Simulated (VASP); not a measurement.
# NaAg2 (Fd-3m) in VASP: single point with LDA

Aim: the single point of NaAg2 with LDA.

All numbers are computed with VASP 6.6.1; they aren't measurements. Logs are shortened: lines on timing, memory, paths and dates and some standing lists are left out, and cuts for length are marked.

## 1. The cell of the first run

Symmetry: Fd-3m, No. 227, cubic system. The conventional cell has a = 7.923 Å, b = 7.923 Å, c = 7.923 Å, α = 90.00°, β = 90.00°, γ = 90.00°. Within 4.3 Å of Na (site symmetry -43m) lie 12 Ag at 3.28 Å and 4 Na at 3.43 Å. Within 3.7 Å of Ag (site symmetry -3m) lie 6 Ag at 2.80 Å and 6 Na at 3.28 Å.

## 2. Single point, LDA

Contents of INCAR:

```
SYSTEM = NaAg2
PREC = Accurate ; ENCUT = 500
EDIFF = 1E-6 ; ISMEAR = 1
SIGMA = 0.1 ; LREAL = .FALSE.
LASPH = .TRUE. ; NELM = 120
ALGO = Normal ; ISIF = 2
LWAVE = .FALSE. ; LCHARG = .FALSE.
GGA = CA ; NBANDS = 38
GGA_COMPAT = .FALSE.
```

Contents of KPOINTS:

```
Automatic mesh
0
G
  6 6 6
  0 0 0
```

Contents of POSCAR:

```
NaAg2
1.0
    0.0000000000      3.9615000000      3.9615000000
    3.9615000000      0.0000000000      3.9615000000
    3.9615000000      3.9615000000      0.0000000000
Na Ag
2 4
Direct
    0.0000000000      0.0000000000      0.0000000000
    0.2500000000      0.2500000000      0.2500000000
    0.6250000000      0.6250000000      0.6250000000
    0.1250000000      0.6250000000      0.6250000000
    0.6250000000      0.6250000000      0.1250000000
    0.6250000000      0.1250000000      0.6250000000
```

Potentials or basis: VASP PAW LDA potentials, release 64 (Na_pv, Ag).

Command:

```sh
cat potpaw_LDA.64/Na_pv/POTCAR potpaw_LDA.64/Ag/POTCAR > POTCAR
mpirun -np 1 vasp_std > vasp.out
```

OUTCAR:

```text
SYSTEM = NaAg2
   PREC = Accurate
   ENCUT = 500
   EDIFF = 1E-6
   ISMEAR = 1
   LREAL = .FALSE.
   LASPH = .TRUE.
   NELM = 120
   ISIF = 2
   GGA = CA

 ion  position               nearest neighbor table
   1  0.000  0.000  0.000-
   2  0.250  0.250  0.250-
   3  0.625  0.625  0.625-   4 2.80   5 2.80   6 2.80   5 2.80   6 2.80   4 2.80
   4  0.125  0.625  0.625-   3 2.80   5 2.80   6 2.80   3 2.80   5 2.80   6 2.80
   5  0.625  0.625  0.125-   3 2.80   3 2.80   4 2.80   6 2.80   6 2.80   4 2.80
   6  0.625  0.125  0.625-   3 2.80   5 2.80   3 2.80   4 2.80   5 2.80   4 2.80

  LATTYP: Found a face centered cubic cell.
 ALAT       =     7.9230000000

  Lattice vectors:

 A1 = (   0.0000000000,   3.9615000000,   3.9615000000)
 A2 = (   3.9615000000,   0.0000000000,   3.9615000000)
 A3 = (   3.9615000000,   3.9615000000,   0.0000000000)

Analysis of symmetry for initial positions (statically):
=====================================================================
 Subroutine PRICEL returns:
 Original cell was already a primitive cell.

 Routine SETGRP: Setting up the symmetry group for a
 face centered cubic supercell.

 Subroutine GETGRP returns: Found 48 space group operations
 (whereof 24 operations were pure point group operations)
 out of a pool of 48 trial point group operations.

The static configuration has the point symmetry T_d .
 The point group associated with its full space group is O_h .

Analysis of symmetry for dynamics (positions and initial velocities):
=====================================================================
 Subroutine PRICEL returns:
 Original cell was already a primitive cell.

 Routine SETGRP: Setting up the symmetry group for a
 face centered cubic supercell.

 Subroutine GETGRP returns: Found 48 space group operations
 (whereof 24 operations were pure point group operations)
 out of a pool of 48 trial point group operations.

The dynamic configuration has the point symmetry T_d .
 The point group associated with its full space group is O_h .

 Subroutine INISYM returns: Found 48 space group operations
 (whereof 24 operations are pure point group operations),
 and found     1 'primitive' translations

----------------------------------------------------------------------------------------
[... 91 lines left out ...]
   NELM   =    120;   NELMIN=  2; NELMDL= -5     # of ELM steps
   EDIFF  = 0.1E-05   stopping-criterion for ELM
   LREAL  =      F    real-space projection
   EDIFFG = 0.1E-04   stopping-criterion for IOM
   NSW    =      0    number of steps for IOM
   IBRION =     -1    ionic relax: 0-MD 1-quasi-New 2-CG
   NFREE  =      0    steps in history (QN), initial steepest desc. (CG)
   ISIF   =      2    stress and relaxation
   ISYM   =      2    0-nonsym 1-usesym 2-fastsym
   POTIM  = 0.5000    time-step for ionic-motion
   TEBEG  =    0.0;   TEEND  =   0.0 temperature during run
   PSTRESS=    0.0 pullay stress
   NELECT =      58.0000    total number of electrons
   NUPDOWN=      -1.0000    fix difference up-down
   EMIN   =  10.00;   EMAX   =-10.00  energy-range for DOS
   EFERMI =   0.00;   METHOD = LEGACY
   ISMEAR =     1;   SIGMA  =   0.10  broadening in eV -4-tet -1-fermi 0-gaus
   EFERMI_NEDOS =   21; number of points for ismear=-14 and -15
   IALGO  =     38    algorithm
   IMIX   =      4    mixing-type and parameters
     AMIX     =   0.40;   BMIX     =  1.00
     AMIX_MAG =   1.60;   BMIX_MAG =  1.00
  volume/ion in A,a.u.               =      20.72       139.85
  Fermi-wavevector in a.u.,A,eV,Ry     =   1.269642  2.399275 21.932455  1.611990
  Thomas-Fermi vector in A             =   2.402672
   LORBIT       =      0    0 simple, 1 ext, 2 COOP (PROOUT), +10 PAW based schemes
   GGA     = CA    functional components
   LHFCALC =     F    Hartree Fock is set to
   AEXX    =    0.0000 exact exchange contribution
   IVDW    =     0    specifies the selected vdW correction
   LEPSILON=     F    determine dielectric tensor
   LRPA    =     F    only Hartree local field effects (RPA)
 non-spin polarized calculation
 Methfessel and Paxton  Order N= 1 SIGMA  =   0.10
  energy-cutoff  :      500.00
  volume of cell :      124.34
 maximum number of plane-waves:      3173
 NGX is ok and might be reduce to    42

 number of electron      58.0000015 magnetization

 Free energy of the ion-electron system (eV)
  ---------------------------------------------------
  ext. energy  EPLUGINS =         0.00000000
  ---------------------------------------------------
  free energy    TOTEN  =       -18.30510186 eV

  energy without entropy =      -18.29901730  energy(sigma->0) =      -18.30307367

 E-fermi :   4.5964     XC(G=0): -10.3917

 val. band max:        4.5865086154   @ k =   0.3333   0.1667   0.0000
 cond. band min:       4.6012715973   @ k =   0.5000   0.3333   0.1667
 fundamental gap:      0.0147629818
 Fermi energy:         4.5963634136

 k-point     1 :       0.0000    0.0000    0.0000
  band No.  band energies     occupation
      1     -19.4355      2.00000
      2     -19.4355      2.00000
      3     -19.4355      2.00000
      4     -19.4109      2.00000
      5     -19.4109      2.00000
      6     -19.4109      2.00000
[... 645 lines left out ...]
     37      12.6803      0.00000
     38      12.6803      0.00000

------------------------ aborting loop because EDIFF is reached ----------------------------------------

  FORCE on cell =-STRESS in cart. coord.  units (eV):
  Direction    XX          YY          ZZ          XY          YZ          ZX
  --------------------------------------------------------------------------------------
  -------------------------------------------------------------------------------------
  Total       -3.4291748     -3.4291748     -3.4291748      0.0000000      0.0000000      0.0000000
  in kB      -44.1866651    -44.1866651    -44.1866651      0.0000000      0.0000000      0.0000000
  external PRESSURE =     -44.1866651 kB  Pullay stress =       0.0000000 kB

 VOLUME and BASIS-vectors are now :
 -----------------------------------------------------------------------------
  energy-cutoff  :      500.00
  volume of cell :      124.34
      direct lattice vectors                 reciprocal lattice vectors
     0.000000000  3.961500000  3.961500000    -0.126214818  0.126214818  0.126214818
     3.961500000  0.000000000  3.961500000     0.126214818 -0.126214818  0.126214818
     3.961500000  3.961500000  0.000000000     0.126214818  0.126214818 -0.126214818

 POSITION                                       TOTAL-FORCE (eV/Angst)
 -----------------------------------------------------------------------------------
      0.00000      0.00000      0.00000        -0.000000     -0.000000     -0.000000
      1.98075      1.98075      1.98075         0.000000      0.000000      0.000000
      4.95188      4.95188      4.95188        -0.000000      0.000000     -0.000000
      4.95188      2.97113      2.97113        -0.000000      0.000000     -0.000000
      2.97113      2.97113      4.95188        -0.000000     -0.000000     -0.000000
      2.97113      4.95188      2.97113        -0.000000     -0.000000     -0.000000
 -----------------------------------------------------------------------------------
    total drift:                                0.000000      0.000000      0.000000

  FREE ENERGIE OF THE ION-ELECTRON SYSTEM (eV)
  ---------------------------------------------------
  free  energy   TOTEN  =       -18.3051018590 eV

  energy  without entropy=      -18.2990173014  energy(sigma->0) =      -18.30307367
```

OSZICAR:

```text
N       E                     dE             d eps       ncg     rms          rms(c)
DAV:   1     0.482051114954E+03    0.48205E+03   -0.28140E+04  1232   0.159E+03
DAV:   2     0.759535216093E+01   -0.47446E+03   -0.45391E+03  1222   0.408E+02
DAV:   3    -0.191444519370E+02   -0.26740E+02   -0.26326E+02  1324   0.104E+02
DAV:   4    -0.195997669565E+02   -0.45532E+00   -0.45477E+00  1360   0.138E+01
DAV:   5    -0.196098400515E+02   -0.10073E-01   -0.10073E-01  1452   0.196E+00    0.883E+00
DAV:   6    -0.183820431586E+02    0.12278E+01   -0.53027E+00  1342   0.149E+01    0.541E+00
DAV:   7    -0.183328103386E+02    0.49233E-01   -0.11586E-01  1270   0.221E+00    0.297E+00
DAV:   8    -0.183054301071E+02    0.27380E-01   -0.22687E-02  1390   0.704E-01    0.180E-01
DAV:   9    -0.183051720269E+02    0.25808E-03   -0.97514E-04  1300   0.201E-01    0.896E-02
DAV:  10    -0.183051023067E+02    0.69720E-04   -0.22225E-04  1366   0.976E-02    0.177E-02
DAV:  11    -0.183051018590E+02    0.44767E-06   -0.90561E-06  1370   0.240E-02
   1 F= -.18305102E+02 E0= -.18303074E+02  d E =-.608456E-02
```

Run time: 75 s. Hardware: 1 thread of Intel Xeon 8481C, shared host; peak memory 0.23 GiB.

Results:

| Quantity | Value |
| --- | --- |
| Free energy | -18.3051 eV |
| Pressure | -4.4 GPa |
| Band gap on the k mesh | zero (bands 29 and 30 overlap by 2.20 eV) |

Caveat: the cell stands under tension.
